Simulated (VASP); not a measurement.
# ZrC (Fm-3m) in VASP: a series of runs

ZrC is run at these levels: r2SCAN, r2SCAN+D3(BJ); tasks: single point.

All numbers are computed with VASP 6.6.1; they aren't measurements. Logs are shortened: lines on timing, memory, paths and dates and some standing lists are left out, and cuts for length are marked.

## Step 1: The cell of the first run

Symmetry: Fm-3m, No. 225, cubic system. Conventional cell: a = 4.804 Å, b = 4.804 Å, c = 4.804 Å, α = 90.00°, β = 90.00°, γ = 90.00°. Zr (site symmetry m-3m) has 6 C at 2.40 Å within 3.2 Å. C (site symmetry m-3m) has 6 Zr at 2.40 Å within 3.2 Å.

## Step 2: Single point, r2SCAN (13.86 Å³/atom)

The input, POSCAR:

```
ZrC
1.0
    0.0000000000      2.4020801185      2.4020801185
    2.4020801185      0.0000000000      2.4020801185
    2.4020801185      2.4020801185      0.0000000000
Zr C
1 1
Direct
    0.5000000000      0.5000000000      0.5000000000
    0.0000000000      0.0000000000      0.0000000000
```

The input, INCAR.step1:

```
SYSTEM = ZrC
ALGO = Normal
EDIFF = 1E-4
ENCUT = 520
GGA = PE
ISMEAR = 0
LASPH = .TRUE.
LCHARG = .FALSE.
LREAL = .FALSE.
LWAVE = .TRUE.
NBANDS = 15
NELM = 60
PREC = Accurate
SIGMA = 0.1
```

The input, INCAR.step2:

```
SYSTEM = ZrC
ALGO = Normal
EDIFF = 1E-6
ENCUT = 520
ISIF = 2
ISMEAR = 0
ISTART = 1
LASPH = .TRUE.
LCHARG = .FALSE.
LMIXTAU = .TRUE.
LREAL = .FALSE.
LWAVE = .FALSE.
METAGGA = R2SCAN
NBANDS = 15
NELM = 60
PREC = Accurate
SIGMA = 0.1
```

The input, KPOINTS:

```
k-points
0
G
  16 16 16
  0 0 0
```

Potentials or basis: VASP PAW PBE potentials, release 64 (Zr_sv, C).

Launch:

```sh
$ cat potpaw_PBE.64/Zr_sv/POTCAR potpaw_PBE.64/C/POTCAR > POTCAR
$ cp INCAR.step1 INCAR
$ mpirun -np 1 vasp_std > vasp.out
$ cp INCAR.step2 INCAR
$ mpirun -np 1 vasp_std > vasp.out
```

OUTCAR:

```text
SYSTEM = ZrC
   EDIFF = 1E-6
   ENCUT = 520
   ISIF = 2
   ISMEAR = 0
   ISTART = 1
   LASPH = .TRUE.
   LREAL = .FALSE.
   METAGGA = R2SCAN
   NELM = 60
   PREC = Accurate

 ion  position               nearest neighbor table
   1  0.500  0.500  0.500-   2 2.40   2 2.40   2 2.40   2 2.40   2 2.40   2 2.40
   2  0.000  0.000  0.000-   1 2.40   1 2.40   1 2.40   1 2.40   1 2.40   1 2.40

  LATTYP: Found a face centered cubic cell.
 ALAT       =     4.8041602370

  Lattice vectors:

 A1 = (   0.0000000000,   2.4020801185,   2.4020801185)
 A2 = (   2.4020801185,   0.0000000000,   2.4020801185)
 A3 = (   2.4020801185,   2.4020801185,   0.0000000000)

Analysis of symmetry for initial positions (statically):
=====================================================================
 Subroutine PRICEL returns:
 Original cell was already a primitive cell.

 Routine SETGRP: Setting up the symmetry group for a
 face centered cubic supercell.

 Subroutine GETGRP returns: Found 48 space group operations
 (whereof 48 operations were pure point group operations)
 out of a pool of 48 trial point group operations.

The static configuration has the point symmetry O_h .

Analysis of symmetry for dynamics (positions and initial velocities):
=====================================================================
 Subroutine PRICEL returns:
 Original cell was already a primitive cell.

 Routine SETGRP: Setting up the symmetry group for a
 face centered cubic supercell.

 Subroutine GETGRP returns: Found 48 space group operations
 (whereof 48 operations were pure point group operations)
 out of a pool of 48 trial point group operations.

The dynamic configuration has the point symmetry O_h .

 Subroutine INISYM returns: Found 48 space group operations
 (whereof 48 operations are pure point group operations),
 and found     1 'primitive' translations

----------------------------------------------------------------------------------------

                                     Primitive cell

  volume of cell :      27.7200

  direct lattice vectors                    reciprocal lattice vectors
     0.000000000  2.402080118  2.402080118    -0.208152924  0.208152924  0.208152924
     2.402080118  0.000000000  2.402080118     0.208152924 -0.208152924  0.208152924
     2.402080118  2.402080118  0.000000000     0.208152924  0.208152924 -0.208152924

  length of vectors
     3.397054281  3.397054281  3.397054281     0.360531440  0.360531440  0.360531440

  position of ions in fractional coordinates (direct lattice)
     0.500000000  0.500000000  0.500000000
     0.000000000  0.000000000  0.000000000

  ion indices of the primitive-cell ions
   primitive index   ion index
                 1           1
                 2           2

----------------------------------------------------------------------------------------

 KPOINTS: k-points

Automatic generation of k-mesh.
 Grid dimensions read from file:
 generate k-points for:   16   16   16

 Generating k-lattice:

  Cartesian coordinates                     Fractional coordinates (reciprocal lattice)
    -0.013009558  0.013009558  0.013009558     0.062500000  0.000000000  0.000000000
     0.013009558 -0.013009558  0.013009558     0.000000000  0.062500000  0.000000000
     0.013009558  0.013009558 -0.013009558     0.000000000  0.000000000  0.062500000

  Length of vectors
     0.022533215  0.022533215  0.022533215

  Shift w.r.t. Gamma in fractional coordinates (k-lattice)
     0.000000000  0.000000000  0.000000000

 Subroutine IBZKPT returns following result:
 ===========================================

 Found    145 irreducible k-points:

 Following reciprocal coordinates:
            Coordinates               Weight
  0.000000  0.000000  0.000000      1.000000
  0.062500  0.000000  0.000000      8.000000
  0.125000  0.000000  0.000000      8.000000
  0.187500  0.000000  0.000000      8.000000
  0.250000  0.000000  0.000000      8.000000
  0.312500  0.000000  0.000000      8.000000
[... 16 lines left out ...]
 -0.125000  0.062500  0.000000     24.000000
 -0.062500  0.062500  0.000000     12.000000
 [... further k-points ...]
   k-points           NKPTS =    145   k-points in BZ     NKDIM =    145   number of bands    NBANDS=     15
   number of dos      NEDOS =    301   number of ions     NIONS =      2
   total plane-waves  NPLWV =  21952
   dimension x,y,z NGX =    28 NGY =   28 NGZ =   28
   dimension x,y,z NGXF=    56 NGYF=   56 NGZF=   56
   ions per type =               1   1
   NGX,Y,Z   is equivalent  to a cutoff of  13.70, 13.70, 13.70 a.u.
   NGXF,Y,Z  is equivalent  to a cutoff of  27.41, 27.41, 27.41 a.u.
 SYSTEM =  ZrC
   PREC   = accura    normal or accurate (medium, high low for compatibility)
   ISTART =      1    job   : 0-new  1-cont  2-samecut
   ICHARG =      0    charge: 1-file 2-atom 10-const
   ISPIN  =      1    spin polarized calculation?
   LNONCOLLINEAR =      F non collinear calculations
   LSORBIT =      F    spin-orbit coupling
   LASPH  =      T    aspherical Exc in radial PAW
   ENCUT  =  520.0 eV  38.22 Ry    6.18 a.u.   6.32  6.32  6.32*2*pi/ulx,y,z
   NELM   =     60;   NELMIN=  2; NELMDL=  0     # of ELM steps
   EDIFF  = 0.1E-05   stopping-criterion for ELM
   LREAL  =      F    real-space projection
   EDIFFG = 0.1E-04   stopping-criterion for IOM
   NSW    =      0    number of steps for IOM
   IBRION =     -1    ionic relax: 0-MD 1-quasi-New 2-CG
   NFREE  =      0    steps in history (QN), initial steepest desc. (CG)
   ISIF   =      2    stress and relaxation
   ISYM   =      2    0-nonsym 1-usesym 2-fastsym
   POTIM  = 0.5000    time-step for ionic-motion
   TEBEG  =    0.0;   TEEND  =   0.0 temperature during run
   PSTRESS=    0.0 pullay stress
   NELECT =      16.0000    total number of electrons
   NUPDOWN=      -1.0000    fix difference up-down
   EMIN   =  10.00;   EMAX   =-10.00  energy-range for DOS
   EFERMI =   0.00;   METHOD = LEGACY
   ISMEAR =     0;   SIGMA  =   0.10  broadening in eV -4-tet -1-fermi 0-gaus
   EFERMI_NEDOS =   21; number of points for ismear=-14 and -15
   IALGO  =     38    algorithm
   IMIX   =      4    mixing-type and parameters
     AMIX     =   0.40;   BMIX     =  1.00
     AMIX_MAG =   1.60;   BMIX_MAG =  1.00
  volume/ion in A,a.u.               =      13.86        93.53
  Fermi-wavevector in a.u.,A,eV,Ry     =   1.363067  2.575824 25.278982  1.857953
  Thomas-Fermi vector in A             =   2.489502
   LORBIT       =      0    0 simple, 1 ext, 2 COOP (PROOUT), +10 PAW based schemes
   METAGGA = R2SCAN    functional components
   LHFCALC =     F    Hartree Fock is set to
   AEXX    =    0.0000 exact exchange contribution
   IVDW    =     0    specifies the selected vdW correction
   LEPSILON=     F    determine dielectric tensor
   LRPA    =     F    only Hartree local field effects (RPA)
 non-spin polarized calculation
 Gauss-broadening in eV      SIGMA  =   0.10
  energy-cutoff  :      520.00
  volume of cell :       27.72
 maximum number of plane-waves:       758
 NGX is ok and might be reduce to    28

 number of electron      16.0000000 magnetization

 Free energy of the ion-electron system (eV)
  ---------------------------------------------------
  ext. energy  EPLUGINS =         0.00000000
  ---------------------------------------------------
  free energy    TOTEN  =       -34.66566263 eV

  energy without entropy =      -34.66385636  energy(sigma->0) =      -34.66475950

 E-fermi :   8.9206     XC(G=0): -12.5878

 val. band max:        8.8965498570   @ k =   0.3750   0.3125   0.0000
 cond. band min:       8.9299959601   @ k =   0.4375   0.3750   0.0000
 fundamental gap:      0.0334461031
 Fermi energy:         8.9205830379

 k-point     1 :       0.0000    0.0000    0.0000
  band No.  band energies     occupation
      1     -41.1802      2.00000
      2     -18.2187      2.00000
      3     -18.2187      2.00000
      4     -18.2187      2.00000
      5      -2.8834      2.00000
      6       9.8212      0.00000
      7       9.8212      0.00000
      8       9.8212      0.00000
      9      10.1926      0.00000
     10      10.1926      0.00000
     11      10.1926      0.00000
     12      11.6798      0.00000
     13      11.6798      0.00000
     14      16.1072      0.00000
     15      19.9223      0.00000

 k-point     2 :       0.0625    0.0000    0.0000
  band No.  band energies     occupation
      1     -41.1772      2.00000
      2     -18.2469      2.00000
      3     -18.2212      2.00000
      4     -18.2212      2.00000
      5      -2.8014      2.00000
      6       9.1547      0.00093
      7       9.3137      0.00000
      8       9.3137      0.00000
      9      10.3740      0.00000
     10      10.3740      0.00000
     11      10.6495      0.00000
     12      12.1830      0.00000
     13      12.1830      0.00000
     14      16.3156      0.00000
     15      20.1479      0.00000

 k-point     3 :       0.1250    0.0000    0.0000
  band No.  band energies     occupation
      1     -41.1688      2.00000
      2     -18.3264      2.00000
      3     -18.2281      2.00000
      4     -18.2281      2.00000
      5      -2.5632      2.00000
      6       8.1965      2.00000
      7       8.5399      2.00000
      8       8.5399      2.00000
      9      10.6532      0.00000
     10      10.6532      0.00000
     11      11.0701      0.00000
     12      13.1992      0.00000
     13      13.1992      0.00000
     14      16.8556      0.00000
     15      20.7598      0.00000

 k-point     4 :       0.1875    0.0000    0.0000
  band No.  band energies     occupation
      1     -41.1560      2.00000
      2     -18.4432      2.00000
      3     -18.2384      2.00000
      4     -18.2384      2.00000
      5      -2.1909      2.00000
      6       7.1814      2.00000
      7       7.8082      2.00000
      8       7.8082      2.00000
      9      11.0550      0.00000
     10      11.0550      0.00000
     11      11.4172      0.00000
     12      14.3638      0.00000
     13      14.3638      0.00000
     14      17.5169      0.00000
     15      21.5452      0.00000
[... 307 lines left out ...]
 k-point    22 :      -0.1875    0.0625    0.0000
  band No.  band energies     occupation
      1     -41.1491      2.00000
      2     -18.4916      2.00000
      3     -18.2696      2.00000
      4     -18.2329      2.00000
      5      -1.9929      2.00000
      6       6.7018      2.00000
      7       7.3675      2.00000
      8       7.7491      2.00000
      9      10.9680      0.00000
     10      11.4032      0.00000
     11      11.9140      0.00000
     12      14.0692      0.00000
     13      15.4412      0.00000
     14      17.8841      0.00000
     15      21.9108      0.00000

 k-point    23 :      -0.1250    0.0625    0.0000
  band No.  band energies     occupation
      1     -41.1625      2.00000
      2     -18.3725      2.00000
      3     -18.2535      2.00000
      4     -18.2241      2.00000
      5      -2.3906      2.00000
      6       7.6422      2.00000
      7       8.0127      2.00000
      8       8.3758      2.00000
      9      10.5688      0.00000
     10      11.1483      0.00000
     11      11.4202      0.00000
     12      13.0210      0.00000
     13      14.2539      0.00000
     14      17.2581      0.00000
     15      21.1798      0.00000

 k-point    24 :      -0.0625    0.0625    0.0000
  band No.  band energies     occupation
      1     -41.1724      2.00000
      2     -18.2858      2.00000
      3     -18.2366      2.00000
      4     -18.2199      2.00000
      5      -2.6688      2.00000
      6       8.5339      2.00000
      7       8.7268      1.99386
      8       8.9583      0.59354
      9      10.3297      0.00000
     10      10.8868      0.00000
     11      10.9427      0.00000
     12      12.2878      0.00000
     13      13.1300      0.00000
     14      16.6502      0.00000
     15      20.5031      0.00000

 [... further k-points ...]

------------------------ aborting loop because EDIFF is reached ----------------------------------------

  FORCE on cell =-STRESS in cart. coord.  units (eV):
  Direction    XX          YY          ZZ          XY          YZ          ZX
  --------------------------------------------------------------------------------------
  -------------------------------------------------------------------------------------
  Total       -2.0376360     -2.0376360     -2.0376360     -0.0000000      0.0000000      0.0000000
  in kB     -117.7727279   -117.7727279   -117.7727279     -0.0000000      0.0000000      0.0000000
  external PRESSURE =    -117.7727279 kB  Pullay stress =       0.0000000 kB

 VOLUME and BASIS-vectors are now :
 -----------------------------------------------------------------------------
  energy-cutoff  :      520.00
  volume of cell :       27.72
      direct lattice vectors                 reciprocal lattice vectors
     0.000000000  2.402080118  2.402080118    -0.208152924  0.208152924  0.208152924
     2.402080118  0.000000000  2.402080118     0.208152924 -0.208152924  0.208152924
     2.402080118  2.402080118  0.000000000     0.208152924  0.208152924 -0.208152924

 POSITION                                       TOTAL-FORCE (eV/Angst)
 -----------------------------------------------------------------------------------
      2.40208      2.40208      2.40208        -0.000000     -0.000000     -0.000000
      0.00000      0.00000      0.00000         0.000000      0.000000      0.000000
 -----------------------------------------------------------------------------------
    total drift:                                0.000000      0.000000      0.000000

  FREE ENERGIE OF THE ION-ELECTRON SYSTEM (eV)
  ---------------------------------------------------
  free  energy   TOTEN  =       -34.6656626335 eV

  energy  without entropy=      -34.6638563627  energy(sigma->0) =      -34.66475950
```

Run time: 2.3 min. Hardware: 1 thread of Intel Xeon 8481C, shared host; peak memory 0.21 GiB.

Results:

- Free energy: -34.6657 eV
- Pressure: -11.8 GPa
- Band gap on the k mesh: zero (bands 8 and 9 overlap by 1.26 eV)

Caveat: the cell stands under tension; the PAW data sets were made with another functional, which shifts forces and pressure a little.

[end of part 1 of 2]

The gap in the log of VASP goes by the Fermi energy; the results here count the filled bands.